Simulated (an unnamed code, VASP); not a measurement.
One calculation of Ir, two programs

```
Ir
1.0
     0.00000    1.91174    1.91174
     1.91174    0.00000    1.91174
     1.91174    1.91174    0.00000
Ir
1
Direct
  0.00000 0.00000 0.00000
```

Alike in both runs: task relaxation of cell and atoms; functional PBE; k mesh 8 × 8 × 8; occupations gaussian, width 0.1 eV; no spin polarisation.

|  | VASP | unnamed code |
| --- | --- | --- |
| version | VASP 6.6.1 | unnamed code |
| potentials or method | VASP PAW PBE potentials, release 64 (Ir) | scalar-relativistic, plane waves, PAW |
| plane-wave cutoff (eV) | 500 | 420 |
| valence electrons in the cell | 9 | 17 |

|  | VASP | unnamed code | unnamed code less VASP |
| --- | --- | --- | --- |
| gap on the k mesh at the Fermi level, each at its own relaxed structure (eV) | none | none | - |
| relaxed volume (Å³/atom) | 14.58 | 14.56 | -0.014 |
| relaxed length of the cell vector where the two differ most in proportion (Å) | 2.742 | 2.741 | -0.0009 |

A gap of «none» marks a metal or a gap that the smearing closes. VASP's potentials hold 9 valence electrons a cell and the unnamed code's 17, so a difference there can come from the potentials and not from the codes.

Neither program's run includes spin-orbit coupling.

Run times:

- unnamed code: 1.6 s of wall time on 2 threads of an Arm Neoverse V1, started by `dft run input.yaml --threads 2 --pin off --max-ram 5120MiB --backend cpu --events-out ev --progress --plain --runs-dir out`.

Each run was timed once on a shared host, so it is rough. The unnamed code's time covers its whole relaxation, of 5 steps. The unnamed code was a development build.
